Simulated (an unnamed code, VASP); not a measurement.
AlGa2N2: VASP beside the unnamed code

INCAR

```
SYSTEM = AlGa2N2
PREC = Accurate
ENCUT = 520
EDIFF = 1E-6
ISMEAR = 0
SIGMA = 0.1
LREAL = .FALSE.
LASPH = .TRUE.
NELM = 100
ALGO = Normal
ISIF = 2
LWAVE = .FALSE.
LCHARG = .FALSE.
GGA = PE
NBANDS = 28
```

The input KPOINTS:

```
regular mesh
0
G
  8 8 8
  0 0 0
```

File POSCAR:

```
AlGa2N2
1.0
   -1.7283015300      1.7283015300      5.9843001800
    1.7283015300     -1.7283015300      5.9843001800
    1.7283015300      1.7283015300     -5.9843001800
Al Ga N
1 2 2
Direct
    0.0000000000      0.0000000000      0.0000000000
    0.3339713800      0.3339713800      0.0000000000
    0.6660286200      0.6660286200      0.0000000000
    0.7500000000      0.2500000000      0.5000000000
    0.2500000000      0.7500000000      0.5000000000
```

Input for the unnamed code:

```yaml
crystal:
  lattice:
    - [-1.72830153, 1.72830153, 5.98430018]
    - [1.72830153, -1.72830153, 5.98430018]
    - [1.72830153, 1.72830153, -5.98430018]
  atoms:
    - { symbol: Al, position: [0.0, 0.0, 0.0] }
    - { symbol: Ga, position: [0.33397138, 0.33397138, 0.0] }
    - { symbol: Ga, position: [0.66602862, 0.66602862, 0.0] }
    - { symbol: "N", position: [0.75, 0.25, 0.5] }
    - { symbol: "N", position: [0.25, 0.75, 0.5] }
basis:
  ecutwfc: 420
kpoints:
  mp_grid: { grid: [8, 8, 8] }
hamiltonian:
  xc: pbe
scf:
  occupations: { method: gaussian, width: 0.1 }
  lower_state_search: "off"
output:
  forces: true
  stress: true
  eigenvalues: true
```

Change from the starting cell: species swapped into the Dy2SbO2 type (I4/mmm, No. 139).

Alike in both runs: task single point; functional PBE; k mesh 8 × 8 × 8; occupations gaussian, width 0.1 eV; no spin polarisation.

|  | VASP | unnamed code |
| --- | --- | --- |
| version | VASP 6.6.1 | unnamed code |
| potentials or method | VASP PAW PBE potentials, release 64 (Al, Ga_d, N) | scalar-relativistic, plane waves, PAW |
| plane-wave cutoff (eV) | 520 | 420 |
| valence electrons in the cell | 39 | 39 |

```tsv
	VASP	unnamed code	unnamed code less VASP
gap on the k mesh at the Fermi level (eV)	none	none	-
pressure (GPa)	8.3	8.0	-0.23
traceless stress, the component that is largest in VASP (GPa)	-9.30	-9.27	+0.032
rms of the force components (eV/Å)	0.001	0.020	+0.0188
```

Atom by atom the forces differ by 0.022 eV/Å (rms over components). A gap of «none» marks a metal or a gap that the smearing closes.

Cost of the runs:

|  | VASP | unnamed code |
| --- | --- | --- |
| wall time | not given | 11 s |
| run on | 1 core | 1 thread |
| processor | Intel Xeon 8259CL | Intel Xeon at 2.5 GHz (Skylake/Cascade Lake) |
| launch command | `mpirun -np 1 vasp_std > vasp.out` | `dft run input.yaml --threads 1 --pin off --max-ram 2560MiB --backend cpu --events-out ev --progress --plain --runs-dir out` |

Each time is that of a single run on a shared host, so it is rough. A run may also have computed things that aren't shown. The unnamed code was a development build.
